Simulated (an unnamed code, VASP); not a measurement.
**MgO: VASP beside the unnamed code**

```
Mg O
1.0
    -0.22540    2.02861    2.02861
     2.02861   -0.22540    2.02861
     2.02861    2.02861   -0.22540
Mg O
1 1
Direct
  0.00000 0.00000 0.00000
  0.50000 0.50000 0.50000
```

Alike in both runs: task single point; functional r2SCAN; k mesh 10 × 10 × 10; occupations gaussian, width 0.05 eV; no spin polarisation.

|  | VASP | unnamed code |
| --- | --- | --- |
| version | VASP 6.6.1 | unnamed code |
| potentials or method | VASP PAW PBE potentials, release 64 (Mg_sv, O) | scalar-relativistic, plane waves, PAW |
| plane-wave cutoff (eV) | 920 | 500 |
| valence electrons in the cell | 16 | 16 |

|  | VASP | unnamed code | unnamed code less VASP |
| --- | --- | --- | --- |
| gap on the k mesh at the Fermi level (eV) | 4.30 | 4.28 | -0.021 |
| least direct gap on the mesh (eV) | 4.30 | 4.28 | -0.021 |
| pressure (GPa) | -6.6 | -6.9 | -0.32 |
| traceless stress, the component that is largest in VASP (GPa) | 12.16 | 12.13 | -0.025 |

VASP's potentials were made for PBE, not for r2SCAN. With one functional, cell and mesh, what is left measures potentials, basis and numerics.

Cost of the runs:

|  | VASP | unnamed code |
| --- | --- | --- |
| wall time | not given | 7.3 s |
| run on | 1 core | 1 thread |
| processor | AMD EPYC 7R13 (Zen 3) | Intel Xeon at 2.5 GHz (Skylake/Cascade Lake) |
| launch command | `mpirun -np 1 vasp_std > vasp.out` | `dft run input.yaml --threads 1 --pin off --max-ram 2560MiB --backend cpu --events-out ev --progress --plain --runs-dir out` |

Each run was timed once on a host shared with other jobs, which can slow it. A run may also have computed things that aren't shown. The unnamed code was a development build.
